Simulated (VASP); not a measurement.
A run of VASP 6.6.1 is set up as follows.

INCAR

```
PREC = Accurate
ENCUT = 410
EDIFF = 1E-6
ISMEAR = -1
SIGMA = 0.05
LREAL = F
LASPH = T
NELM = 120
ALGO = Normal
ISIF = 2
LWAVE = F
LCHARG = F
GGA = PS
NBANDS = 66
GGA_COMPAT = F
```

The input KPOINTS:

```
Automatic mesh
0
Gamma
  6 4 2
```

Contents of POSCAR:

```
Si3Ge
1.0
    2.8377960000     -2.8377960000      0.0000000000
    0.0000000000      0.0000000000      5.6755920000
  -10.7138270000    -10.7138270000      0.0000000000
Si Ge
12 4
Direct
    0.0000000000      0.0000000000      0.4900850000
    0.0000000000      0.0000000000      0.0000000000
    0.0000000000      0.2500000000      0.3675640000
    0.0000000000      0.0000000000      0.2450430000
    0.0000000000      0.2500000000      0.6126060000
    0.0000000000      0.2500000000      0.1225210000
    0.5000000000      0.5000000000      0.3675640000
    0.5000000000      0.7500000000      0.2450430000
    0.5000000000      0.5000000000      0.6126060000
    0.5000000000      0.5000000000      0.1225210000
    0.5000000000      0.7500000000      0.4900850000
    0.5000000000      0.7500000000      0.0000000000
    0.0000000000      0.2500000000      0.8675640000
    0.0000000000      0.0000000000      0.7351280000
    0.5000000000      0.5000000000      0.8675640000
    0.5000000000      0.7500000000      0.7351280000
```

Potentials or basis: VASP PAW PBE potentials, release 64 (Si, Ge_d).

Launch:

```sh
$ cat potpaw_PBE.64/Si/POTCAR potpaw_PBE.64/Ge_d/POTCAR > POTCAR
$ mpirun -np 1 vasp_std > vasp.out
```

**Question.** Estimate the band gap on the k mesh.

**Answer.** 0.27 eV, direct.

**Question.** What does it give for the largest force?

**Answer.** 0.969 eV/Å.

**Question.** Estimate the pressure.

**Answer.** -3.1 GPa.

Forces on the atoms (eV/Å):
```
Si  -0.011 -0.011 -0.621
Si   0.325  0.325 -0.467
Si   0.000  0.000  0.619
Si   0.013  0.013 -0.629
Si   0.216  0.216  0.919
Si   0.046  0.046  0.659
Si   0.000  0.000 -0.619
Si   0.013  0.013  0.629
Si   0.216  0.216 -0.919
Si   0.046  0.046 -0.659
Si  -0.011 -0.011  0.621
Si   0.325  0.325  0.467
Ge  -0.224 -0.224 -0.361
Ge  -0.366 -0.366 -0.126
Ge  -0.224 -0.224  0.361
Ge  -0.366 -0.366  0.126
```

Caveat: the PAW data sets were made with another functional, which shifts forces and pressure a little.

Run time: the PBEsol single point behind this (16 atoms in its input) took 7.5 min of wall time on one MPI rank of Intel Xeon 6975P-C. The host was shared with other jobs, which can slow a run.
